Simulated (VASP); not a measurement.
Crystal: SnSe.

```xyz
2
Lattice="0.0000 3.3640 3.3640 3.3640 0.0000 3.3640 3.3640 3.3640 0.0000" Properties=species:S:1:pos:R:3 pbc="T T T"
Sn    0.0000    0.0000    0.0000
Se    1.6820    1.6820    1.6820
```

Base run:

| Quantity | Value |
| --- | --- |
| Program | VASP 6.6.1 |
| Functional | PBE |
| Potentials or basis | VASP PAW PBE potentials, release 64 (Sn_d, Se) |
| Cutoff | 520 eV |
| k mesh | 6 × 6 × 6 |
| Occupations | fermi-dirac, width 0.02 eV |
| Spin | no spin polarisation |

Its results: band gap on the k mesh 0.15 eV (least direct gap 0.64 eV); pressure 0.8 GPa.

Problem. The run is repeated on the same cell with these changes: functional from PBE to r2SCAN. What comes out?

Solution. Band gap on the k mesh 0.22 eV (least direct gap 0.74 eV); pressure 0.0 GPa.

Caveats: the structure was generated, so it needn't be the stable form of SnSe; semilocal functionals underestimate gaps, and a narrow one can read as zero; spin-orbit coupling is left out, which moves the levels of the heavy elements; the PAW data sets were made with another functional, which shifts forces and pressure a little (at least some runs).

A k mesh can miss the band edges.

Wall time of the runs with 2 atoms in the input: PBE single point, 12 s; r2SCAN single point, 42 s. They ran on one MPI rank of Intel Xeon 6975P-C (Granite Rapids). Launch command: `mpirun -np 1 vasp_std > vasp.out`. This isn't a like-for-like benchmark. The hosts were shared with other jobs.
